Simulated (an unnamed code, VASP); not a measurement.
One calculation of Te2Pb, two programs

```
Pb Te
1.0
    -2.77643    2.77643    7.69004
     2.77643   -2.77643    7.69004
     2.77643    2.77643   -7.69004
Pb Te
2 4
Direct
  0.75000 0.25000 0.50000
  0.00000 0.00000 0.00000
  0.47600 0.62500 0.35100
  0.37500 0.72600 0.85100
  0.87500 0.52400 0.14900
  0.27400 0.12500 0.64900
```

Alike in both runs: functional PBE; k mesh 10 × 10 × 10; occupations gaussian, width 0.1 eV; no spin polarisation.

The unnamed code relaxed the structure, and its values are those at the end. VASP's run is a single point on that final structure, the one shown.

```csv
,VASP,unnamed code
version,VASP 6.6.1,unnamed code
potentials or method,"VASP PAW PBE potentials, release 64 (Pb_d, Te)","scalar-relativistic, plane waves, PAW"
plane-wave cutoff (eV),520,420
valence electrons in the cell,52,92
```

```tsv
	VASP	unnamed code	unnamed code less VASP
gap on the k mesh at the Fermi level (eV)	none	none	-
pressure (GPa)	0.0	0.0	+0.03
rms of the force components (eV/Å)	0.001	0.003	+0.0019
```

A gap of «none» marks a metal or a gap that the smearing closes. VASP's potentials hold 52 valence electrons a cell and the unnamed code's 92, so a difference there can come from the potentials and not from the codes.

Spin-orbit coupling is off throughout.

Run times:

|  | unnamed code | VASP |
| --- | --- | --- |
| wall time | 10 min | not given |
| run on | 1 thread | 1 core |
| processor | Arm Neoverse V1 | Intel Xeon 8259CL |
| launch command | `dft run input.yaml --threads 1 --pin off --max-ram 2560MiB --backend cpu --events-out ev --progress --plain --runs-dir out` | `mpirun -np 1 vasp_std > vasp.out` |

Each time is that of a single run on a shared host, so it is rough. The unnamed code's time covers its whole relaxation, of 5 steps. The unnamed code was a development build.
